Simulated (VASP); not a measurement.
Here is a VASP 6.6.1 calculation.

File INCAR:

```
SYSTEM = SrCdCl4
  PREC = Accurate
  ENCUT = 520
  EDIFF = 1E-7
  ISMEAR = 0
  SIGMA = 0.1
  LREAL = .FALSE.
  LASPH = .TRUE.
  NELM = 100
  ALGO = Normal
  ISIF = 2
  LWAVE = .FALSE.
  LCHARG = .FALSE.
  GGA = PE
  IVDW = 12
  NBANDS = 62
```

Contents of KPOINTS:

```
Automatic mesh
0
G
  4 2 1
  0 0 0
```

POSCAR

```
SrCdCl4
1.0
    2.0575320126     -3.5616479561      0.0010936747
   -6.1843164747     -3.5685021131      0.0065724352
    0.0075164549      0.0080809991    -11.4711053412
Sr Cd Cl
2 2 8
Direct
    1.0001091438      0.9996199965      0.9986905141
    0.5005083226      0.4994375140      1.0020042947
   -0.0007128146      1.0003998536      0.4990807192
    0.4997801651      0.5005423258      0.5001960924
    0.5001343961      0.8348202347      0.1358114332
    1.0006543283      0.3311317905      0.1368954328
    1.0003689606      0.6642348514      0.8649227233
    0.5000734487      0.1680357686      0.8637725971
    0.4991643595      0.8345159573      0.6134679364
    1.0007940441      0.3341446762      0.6135038355
    0.9989564315      0.6663418078      0.3858066103
    0.5001692143      0.1667752236      0.3858478109
```

Potentials or basis: VASP PAW PBE potentials, release 64 (Sr_sv, Cd, Cl).

Run with:

```console
$ cat potpaw_PBE.64/Sr_sv/POTCAR potpaw_PBE.64/Cd/POTCAR potpaw_PBE.64/Cl/POTCAR > POTCAR
$ mpirun -np 1 vasp_std > vasp.out
```

Estimate the band gap on the k mesh.

3.38 eV.

What does it give for the largest force?

0.033 eV/Å.

Forces in eV/Å, atoms in the order of the input:
```
Sr  -0.001 -0.001  0.002
Sr   0.000  0.000 -0.001
Cd   0.002 -0.004 -0.004
Cd   0.001  0.000  0.003
Cl   0.000 -0.001 -0.027
Cl   0.000  0.002 -0.027
Cl  -0.002 -0.001  0.033
Cl   0.001  0.000  0.030
Cl   0.004  0.000 -0.030
Cl  -0.001  0.004 -0.028
Cl  -0.002 -0.002  0.025
Cl  -0.002  0.003  0.025
```

Caveat: the k points lie up to 0.55 Å⁻¹ apart.

Timing: the PBE+D3(BJ) single point behind this (12 atoms in its input) took 2.7 min (wall time) on one MPI rank of Intel Xeon Platinum 8375C (Ice Lake). The host was shared, so the time is rough.
